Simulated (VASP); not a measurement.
# Al9H in VASP: notebook

Al9H is run at these levels: PBE; tasks: single point.

Program: VASP 6.6.1. These are calculated values, not measurements. Logs are shortened: lines on timing, memory, paths and dates and some standing lists are left out, and cuts for length are marked.

### Step 1. The cell of the first run

The cell holds a slab with vacuum, 10 atoms: a = 2.854 Å, b = 9.808 Å, c = 21.790 Å, α = 90.00°, β = 90.00°, γ = 98.37°.

### Step 2. Single point, PBE

INCAR reads:

```
ALGO     = Normal         # electronic algorithm
DIPOL    = 0.5 0.5 0.309
EDIFF    = 1E-6           # SCF threshold, eV
ENCUT    = 520            # plane-wave cutoff, eV
GGA      = PE             # functional
IDIPOL   = 3            
ISIF     = 2              # what is computed and relaxed
ISMEAR   = 0              # smearing method
LASPH    = T              # aspherical terms in the spheres
LCHARG   = F              # write CHGCAR
LDIPOL   = T            
LREAL    = F              # projectors in reciprocal space
LWAVE    = F              # write WAVECAR
NBANDS   = 25             # bands
NELM     = 100            # most SCF steps
PREC     = Accurate       # precision mode
SIGMA    = 0.1            # smearing width, eV
```

KPOINTS reads:

```
k-points
0
Gamma
  9 3 1
```

POSCAR reads:

```
Al9H
1.0
    2.8543223330      0.0000000000      0.0000000000
   -1.4271611665      9.7033329366      0.0000000000
    0.0000000000      0.0000000000     21.7902708969
Al H
9 1
Direct
    0.5324485604      0.0648971207      0.1835681630
    0.6709687938      0.3419375876      0.2292758741
    0.2986728405      0.5973456810      0.2384174163
    0.9263768872      0.8527537744      0.2475589585
    0.0639738222      0.1277383808      0.2937147080
    0.1995905480      0.4042696935      0.3452583266
    0.8288544886      0.6597110299      0.3524478004
    0.4526361687      0.9111292155      0.3607640453
    0.5925232094      0.1814597089      0.4034034702
    1.2175232094      0.8064597089      0.4350689783
```

Potentials or basis: VASP PAW PBE potentials, release 64 (Al, H).

Launch:

```bash
$ cat potpaw_PBE.64/Al/POTCAR potpaw_PBE.64/H/POTCAR > POTCAR
$ mpirun -np 1 vasp_std > vasp.out
```

OUTCAR:

```text
EDIFF = 1E-6
   ENCUT = 520
   GGA = PE
   ISIF = 2
   ISMEAR = 0
   LASPH = T
   LREAL = F
   NELM = 100
   PREC = Accurate

 ion  position               nearest neighbor table
   1  0.532  0.065  0.184-   5 2.86   5 2.86   2 2.87   4 2.87   4 2.87
   2  0.671  0.342  0.229-   1 2.87   3 2.87   3 2.87   5 2.89   5 2.89   6 2.96   6 2.97
   3  0.299  0.597  0.238-   4 2.87   4 2.87   2 2.87   2 2.87   7 2.93   7 2.93   6 2.99
   4  0.926  0.853  0.248-   5 2.85   3 2.87   3 2.87   1 2.87   1 2.87   8 2.90   8 2.91   7 2.96

   5  0.064  0.128  0.294-   9 2.83   9 2.83   4 2.85   1 2.86   1 2.86   2 2.89   2 2.89   6 2.91
                             8 2.93   8 2.93
   6  0.200  0.404  0.345-   7 2.86   7 2.87   9 2.88   9 2.89   5 2.91   2 2.96   2 2.97   3 2.99

   7  0.829  0.660  0.352-   8 2.83   8 2.83   6 2.86   6 2.87   3 2.93   3 2.93   4 2.96
   8  0.453  0.911  0.361-  10 1.98   9 2.78   7 2.83   7 2.83   4 2.90   4 2.91   5 2.93   5 2.93

   9  0.593  0.181  0.403-   8 2.78   5 2.83   5 2.83   6 2.88   6 2.89
  10  0.218  0.806  0.435-   8 1.98

  LATTYP: Found a base centered orthorhombic cell.
 ALAT       =     2.8543223330
 B/A-ratio  =     6.7990449603
 C/A-ratio  =     7.6341311018

  Lattice vectors:

 A1 = (   1.4271611665,  -9.7033329366,   0.0000000000)
 A2 = (   1.4271611665,   9.7033329366,   0.0000000000)
 A3 = (   0.0000000000,   0.0000000000,  21.7902708969)

Analysis of symmetry for initial positions (statically):
=====================================================================
 Subroutine PRICEL returns:
 Original cell was already a primitive cell.

 Routine SETGRP: Setting up the symmetry group for a
 base centered orthorhombic supercell.

 Subroutine GETGRP returns: Found  1 space group operations
 (whereof  1 operations were pure point group operations)
 out of a pool of  8 trial point group operations.

The static configuration has the point symmetry C_1 .

Analysis of symmetry for dynamics (positions and initial velocities):
=====================================================================
 Subroutine PRICEL returns:
 Original cell was already a primitive cell.

 Routine SETGRP: Setting up the symmetry group for a
 base centered orthorhombic supercell.

 Subroutine GETGRP returns: Found  1 space group operations
 (whereof  1 operations were pure point group operations)
 out of a pool of  8 trial point group operations.

The dynamic configuration has the point symmetry C_1 .

[... 141 lines left out ...]
   EFERMI_NEDOS =   21; number of points for ismear=-14 and -15
   IALGO  =     38    algorithm
   IMIX   =      4    mixing-type and parameters
     AMIX     =   0.40;   BMIX     =  1.00
     AMIX_MAG =   1.60;   BMIX_MAG =  1.00
  volume/ion in A,a.u.               =      60.35       407.27
  Fermi-wavevector in a.u.,A,eV,Ry     =   0.588255  1.111640  4.708207  0.346043
  Thomas-Fermi vector in A             =   1.635447
   LORBIT       =      0    0 simple, 1 ext, 2 COOP (PROOUT), +10 PAW based schemes
   GGA     = PE    functional components
   LHFCALC =     F    Hartree Fock is set to
   AEXX    =    0.0000 exact exchange contribution
   IVDW    =     0    specifies the selected vdW correction
   LEPSILON=     F    determine dielectric tensor
   LRPA    =     F    only Hartree local field effects (RPA)
 non-spin polarized calculation
 Gauss-broadening in eV      SIGMA  =   0.10
  energy-cutoff  :      520.00
  volume of cell :      603.51
 maximum number of plane-waves:     16329
 NGX is ok and might be reduce to    24

 dipolmoment           0.000000      0.000000     -0.084121 electrons x Angstroem

 number of electron      28.0000000 magnetization

 dipolmoment           0.000000      0.000000      0.050500 electrons x Angstroem

 Free energy of the ion-electron system (eV)
  ---------------------------------------------------
  ext. energy  EPLUGINS =         0.00000000
  ---------------------------------------------------
  free energy    TOTEN  =       -33.17531911 eV

  energy without entropy =      -33.15358399  energy(sigma->0) =      -33.16445155

 E-fermi :  -1.2030     XC(G=0):  -3.5130

 val. band max:       -1.2068515206   @ k =   0.3333   0.3333   0.0000
 cond. band min:      -1.1272030718   @ k =  -0.1111   0.3333   0.0000
 fundamental gap:      0.0796484488
 Fermi energy:        -1.2029620711

 k-point     1 :       0.0000    0.0000    0.0000
  band No.  band energies     occupation
      1     -11.2705      2.00000
      2      -9.7551      2.00000
      3      -9.5970      2.00000
      4      -9.0319      2.00000
      5      -7.4543      2.00000
      6      -7.0942      2.00000
[... 381 lines left out ...]
     24       3.1129      0.00000
     25       3.1982      0.00000

------------------------ aborting loop because EDIFF is reached ----------------------------------------

 vacuum level on the upper side and lower side of the slab       (xc-potential included)         0.079        -0.225

  FORCE on cell =-STRESS in cart. coord.  units (eV):
  Direction    XX          YY          ZZ          XY          YZ          ZX
  --------------------------------------------------------------------------------------
  -------------------------------------------------------------------------------------
  Total       -6.2472609     -5.0607229     -2.6684075      0.9479313      0.5817874     -0.1558852
  in kB      -16.5849303    -13.4349656     -7.0839610      2.5165229      1.5445015     -0.4138367
  external PRESSURE =     -12.3679523 kB  Pullay stress =       0.0000000 kB

 VOLUME and BASIS-vectors are now :
 -----------------------------------------------------------------------------
  energy-cutoff  :      520.00
  volume of cell :      603.51
      direct lattice vectors                 reciprocal lattice vectors
     2.854322333  0.000000000  0.000000000     0.350345856  0.051528686  0.000000000
    -1.427161166  9.703332937  0.000000000     0.000000000  0.103057373  0.000000000
     0.000000000  0.000000000 21.790270897     0.000000000  0.000000000  0.045892041

 POSITION                                       TOTAL-FORCE (eV/Angst)
 -----------------------------------------------------------------------------------
      1.42716      0.62972      4.00000         0.050082      0.083250      0.095743
      1.42716      3.31793      4.99598         0.022826      0.264011     -0.010536
     -0.00000      5.79624      5.19518        -0.026230     -0.173320      0.006931
      1.42716      8.27455      5.39438         0.028039     -0.151518      0.008008
      0.00030      1.23949      6.40012         0.007766     -0.000680     -0.004703
     -0.00726      3.92276      7.52327         0.003715      0.091456      0.036124
      1.42430      6.40140      7.67993         0.190227     -0.337916      0.180942
     -0.00836      8.84099      7.86115        -0.365250     -0.306020      1.056109
      1.43228      1.76076      8.79027        -0.007540      0.095569      0.031477
     -0.53007      7.82535      9.48027         0.096366      0.435169     -1.400096
 -----------------------------------------------------------------------------------
    total drift:                                0.000024      0.000007      0.000015

  FREE ENERGIE OF THE ION-ELECTRON SYSTEM (eV)
  ---------------------------------------------------
  free  energy   TOTEN  =       -33.1753191058 eV

  energy  without entropy=      -33.1535839937  energy(sigma->0) =      -33.16445155

 vacuum level on the upper side and lower side of the slab         3.257         2.933
```

stdout:

```text
POSCAR found type information on POSCAR AlH
 POSCAR found :  2 types and      10 ions
 scaLAPACK will be used
 LDA part: xc-table for (Slater+PW92), standard interpolation
 -----------------------------------------------------------------------------
|                                                                             |
|           W    W    AA    RRRRR   N    N  II  N    N   GGGG   !!!           |
|           W    W   A  A   R    R  NN   N  II  NN   N  G    G  !!!           |
|           W    W  A    A  R    R  N N  N  II  N N  N  G       !!!           |
|           W WW W  AAAAAA  RRRRR   N  N N  II  N  N N  G  GGG   !            |
|           WW  WW  A    A  R   R   N   NN  II  N   NN  G    G                |
|           W    W  A    A  R    R  N    N  II  N    N   GGGG   !!!           |
|                                                                             |
|     Your reciprocal lattice and k-lattice belong to different lattice       |
|     classes:                                                                |
|                                                                             |
|        The reciprocal lattice is base centered orthorhombic,                |
|        whereas your k-lattice is simple monoclinic.                         |
|                                                                             |
|     Results are often still useful ...                                      |
|                                                                             |
 -----------------------------------------------------------------------------

 POSCAR, INCAR and KPOINTS ok, starting setup
 FFT: planning ... GRIDC
 FFT: planning ... GRID_SOFT
 FFT: planning ... GRID
 WAVECAR not read
 entering main loop
```

Run time: 5 min. Hardware: 1 thread of AMD EPYC 9R45 (Zen 5), shared host; peak memory 0.65 GiB.

What came out:

```
Free energy            : -33.1753 eV
Largest force          : 1.469 eV/Å
Band gap on the k mesh : zero (bands 14 and 15 overlap by 0.63 eV)
```

Forces on the atoms (eV/Å):
```
Al   0.050  0.083  0.096
Al   0.023  0.264 -0.011
Al  -0.026 -0.173  0.007
Al   0.028 -0.152  0.008
Al   0.008 -0.001 -0.005
Al   0.004  0.091  0.036
Al   0.190 -0.338  0.181
Al  -0.365 -0.306  1.056
Al  -0.008  0.096  0.031
H    0.096  0.435 -1.400
```

### Step 3. Single point, PBE

INCAR reads:

```
PREC = Accurate
ENCUT = 520
EDIFF = 1E-7
ISMEAR = 0
SIGMA = 0.1
LREAL = F
LASPH = T
NELM = 80
ALGO = Normal
ISIF = 2
LWAVE = F
LCHARG = F
LDIPOL = T
IDIPOL = 3
DIPOL = 0.5 0.5 0.313
GGA = PE
NBANDS = 25
```

KPOINTS reads:

```
regular mesh
0
Gamma
  9 3 1
```

Changes to POSCAR since step 2:

```diff
@@ -17,2 +17,2 @@
     0.5925232094      0.1814597089      0.4034034702
-    1.2175232094      0.8064597089      0.4350689783
+    1.2175232094      0.8064597089      0.4800431783
```

Potentials or basis: VASP PAW PBE potentials, release 64 (Al, H).

Launch:

```bash
$ cat potpaw_PBE.64/Al/POTCAR potpaw_PBE.64/H/POTCAR > POTCAR
$ mpirun -np 1 vasp_std > vasp.out
```

Wall time 5.6 min (1 thread of AMD EPYC 9R45 (Zen 5), shared host); peak memory 0.66 GiB.

The run converged. Its results:

| Property | Result |
| --- | --- |
| Free energy | -31.8433 eV |
| Largest force | 0.833 eV/Å |
| Band gap on the k mesh | zero (bands 14 and 15 overlap by 0.75 eV) |

Forces in eV/Å, atoms in the order of the input:
```
Al   0.039  0.126  0.012
Al   0.008  0.144 -0.040
Al  -0.019 -0.041 -0.076
Al  -0.010 -0.156 -0.213
Al  -0.030  0.002 -0.015
Al   0.017  0.101  0.051
Al   0.051 -0.132  0.266
Al  -0.097 -0.235  0.756
Al  -0.007  0.023  0.073
H    0.047  0.167 -0.815
```

Levels at points of the mesh, in eV from the Fermi level:
```csv
k point,band 10,band 11,band 12,band 13,band 14,band 15,band 16,band 17,band 18,band 19
"(0.00, 0.00, 0.00)",-2.40,-2.04,-1.60,-1.39,-1.19,-0.38,1.05,2.02,2.35,2.64
```

### Step 4. Single point, PBE

INCAR reads:

```
SYSTEM = Al9H
PREC     = Accurate       ! precision mode
ENCUT    = 520            ! plane-wave cutoff, eV
EDIFF    = 1E-6           ! SCF threshold, eV
ISMEAR   = 0              ! smearing method
SIGMA    = 0.1            ! smearing width, eV
LREAL    = .FALSE.        ! projectors in reciprocal space
LASPH    = .TRUE.         ! aspherical terms in the spheres
NELM     = 60             ! most SCF steps
ALGO     = Normal         ! electronic algorithm
ISIF     = 2              ! what is computed and relaxed
LWAVE    = .FALSE.        ! write WAVECAR
LCHARG   = .TRUE.         ! write CHGCAR
LDIPOL   = .TRUE.       
IDIPOL   = 3            
DIPOL    = 0.5 0.5 0.318
GGA      = PE             ! functional
LELF     = .TRUE.         ! ELF
LVHAR    = .TRUE.       
LVACPOTAV= .TRUE.       
NBANDS   = 25             ! bands
```

KPOINTS reads:

```
regular mesh
0
G
  9 3 1
  0 0 0
```

Changes to POSCAR since step 3:

```diff
@@ -17,2 +17,2 @@
     0.5925232094      0.1814597089      0.4034034702
-    1.2175232094      0.8064597089      0.4800431783
+    1.2175232094      0.8064597089      0.5213460150
```

Launch:

```bash
$ cat potpaw_PBE.64/Al/POTCAR potpaw_PBE.64/H/POTCAR > POTCAR
$ mpirun -np 1 vasp_std > vasp.out
```

Run time: 5.2 min. Hardware: 1 thread of AMD EPYC 9R45 (Zen 5), shared host; peak memory 0.67 GiB.

The run converged. Its results:

```
Free energy            : -31.4250 eV
Largest force          : 0.283 eV/Å
Band gap on the k mesh : zero (bands 14 and 15 overlap by 1.03 eV)
```

Forces in eV/Å, atoms in the order of the input:
```
Al   0.016  0.181  0.053
Al   0.002  0.077 -0.029
Al  -0.009  0.005 -0.018
Al  -0.005 -0.180 -0.218
Al  -0.013  0.021 -0.025
Al   0.013  0.101  0.047
Al   0.009 -0.097  0.114
Al  -0.008 -0.092  0.244
Al  -0.012 -0.040  0.035
H    0.006  0.026 -0.203
```

Levels at points of the mesh, in eV from the Fermi level:
```tsv
k point	band 11	band 12	band 13	band 14	band 15	band 16	band 17	band 18
(0.00, 0.00, 0.00)	-1.89	-1.61	-1.41	-1.15	-0.75	1.01	1.98	2.23
```

### Step 5. Single point, PBE

INCAR reads:

```
SYSTEM = Al9H
PREC     = Accurate       ! precision mode
ENCUT    = 520            ! plane-wave cutoff, eV
EDIFF    = 1E-6           ! SCF threshold, eV
ISMEAR   = 0              ! smearing method
SIGMA    = 0.1            ! smearing width, eV
LREAL    = .FALSE.        ! projectors in reciprocal space
LASPH    = .TRUE.         ! aspherical terms in the spheres
NELM     = 100            ! most SCF steps
ALGO     = Normal         ! electronic algorithm
ISIF     = 2              ! what is computed and relaxed
LWAVE    = .FALSE.        ! write WAVECAR
LCHARG   = .FALSE.        ! write CHGCAR
LDIPOL   = .TRUE.       
IDIPOL   = 3            
DIPOL    = 0.5 0.5 0.307
GGA      = PE             ! functional
NBANDS   = 25             ! bands
```

KPOINTS reads:

```
Automatic mesh
0
G
  9 3 1
  0 0 0
```

Changes to POSCAR since step 4:

```diff
@@ -17,2 +17,2 @@
     0.5925232094      0.1814597089      0.4034034702
-    1.2175232094      0.8064597089      0.5213460150
+    1.3425232094      0.9314597089      0.4121229580
```

Launch:

```bash
$ cat potpaw_PBE.64/Al/POTCAR potpaw_PBE.64/H/POTCAR > POTCAR
$ mpirun -np 1 vasp_std > vasp.out
```

Wall time 5.1 min (1 thread of AMD EPYC 9R45 (Zen 5), shared host); peak memory 0.65 GiB.

It converged, with:

```
Free energy            : -31.5564 eV
Largest force          : 12.697 eV/Å
Band gap on the k mesh : zero (bands 14 and 15 overlap by 0.64 eV)
```

Forces in eV/Å, atoms in the order of the input:
```
Al    0.055   0.144   0.115
Al    0.025   0.115  -0.057
Al   -0.022  -0.033   0.058
Al    0.015  -0.203  -0.099
Al   -0.093  -0.148   0.104
Al    0.039   0.210  -0.030
Al   -0.060  -0.287  -0.149
Al    3.550  -2.377 -11.956
Al   -0.022   0.356   0.078
H    -3.486   2.222  11.937
```

Levels at points of the mesh, in eV from the Fermi level:
| k point | band 10 | band 11 | band 12 | band 13 | band 14 | band 15 | band 16 | band 17 | band 18 | band 19 |
| --- | --- | --- | --- | --- | --- | --- | --- | --- | --- | --- |
| (0.00, 0.00, 0.00) | -3.13 | -2.01 | -1.91 | -1.58 | -1.31 | 0.47 | 1.74 | 1.88 | 2.07 | 2.50 |

### Step 6. Single point, PBE

INCAR reads:

```
SYSTEM = Al9H
ALGO     = Normal         ! electronic algorithm
DIPOL    = 0.5 0.5 0.311
EDIFF    = 1E-6           ! SCF threshold, eV
ENCUT    = 520            ! plane-wave cutoff, eV
GGA      = PE             ! functional
IDIPOL   = 3            
ISIF     = 2              ! what is computed and relaxed
ISMEAR   = 0              ! smearing method
LASPH    = .True.         ! aspherical terms in the spheres
LCHARG   = .True.         ! write CHGCAR
LDIPOL   = .True.       
LELF     = .True.         ! ELF
LREAL    = .False.        ! projectors in reciprocal space
LVACPOTAV= .True.       
LVHAR    = .True.       
LWAVE    = .False.        ! write WAVECAR
NBANDS   = 25             ! bands
NELM     = 100            ! most SCF steps
PREC     = Accurate       ! precision mode
SIGMA    = 0.1            ! smearing width, eV
```

KPOINTS reads:

```
k-points
0
Gamma
  9 3 1
  0 0 0
```

Changes to POSCAR since step 5:

```diff
@@ -17,2 +17,2 @@
     0.5925232094      0.1814597089      0.4034034702
-    1.3425232094      0.9314597089      0.4121229580
+    1.3425232094      0.9314597089      0.4575560783
```

Potentials or basis: VASP PAW PBE potentials, release 64 (Al, H).

Launch:

```bash
$ cat potpaw_PBE.64/Al/POTCAR potpaw_PBE.64/H/POTCAR > POTCAR
$ mpirun -np 1 vasp_std > vasp.out
```

It took 5.7 min on 1 thread of AMD EPYC 9R45 (Zen 5), shared host; peak memory 0.65 GiB.

The run converged. Its results:

```
Free energy            : -32.9510 eV
Largest force          : 1.819 eV/Å
Band gap on the k mesh : zero (bands 14 and 15 overlap by 0.65 eV)
```

Forces on the atoms (eV/Å):
```
Al   0.030  0.054  0.075
Al   0.029  0.180  0.008
Al  -0.020 -0.030  0.006
Al   0.012 -0.217 -0.225
Al  -0.039 -0.168  0.168
Al   0.024  0.186  0.004
Al  -0.017 -0.133 -0.072
Al  -0.242 -0.150  1.463
Al  -0.077 -0.062  0.335
H    0.300  0.339 -1.762
```

Levels at points of the mesh, in eV from the Fermi level:
```
           k point  band 12  band 13  band 14  band 15  band 16  band 17
(0.00, 0.00, 0.00)    -1.88    -1.49    -1.28     0.27     1.06     1.97
```

### Step 7. Overview

```tsv
cell	gap on the mesh (eV)	largest force (eV/Å)
as given, atomic positions A	none	1.47
as given, atomic positions B	none	0.83
as given, atomic positions C	none	0.28
as given, atomic positions D	none	12.70
as given, atomic positions E	none	1.82
```

Alike in all rows: task single point; level PBE; potentials or basis VASP PAW PBE potentials, release 64 (Al, H); no spin polarisation; k mesh 9 × 3 × 1; cutoff (eV) 520; smearing gaussian 0.1 eV.

Total energies depend on the potentials used, so only differences within one code and one set of settings carry meaning.

The gap in the log of VASP goes by the Fermi energy; the results here count the filled bands.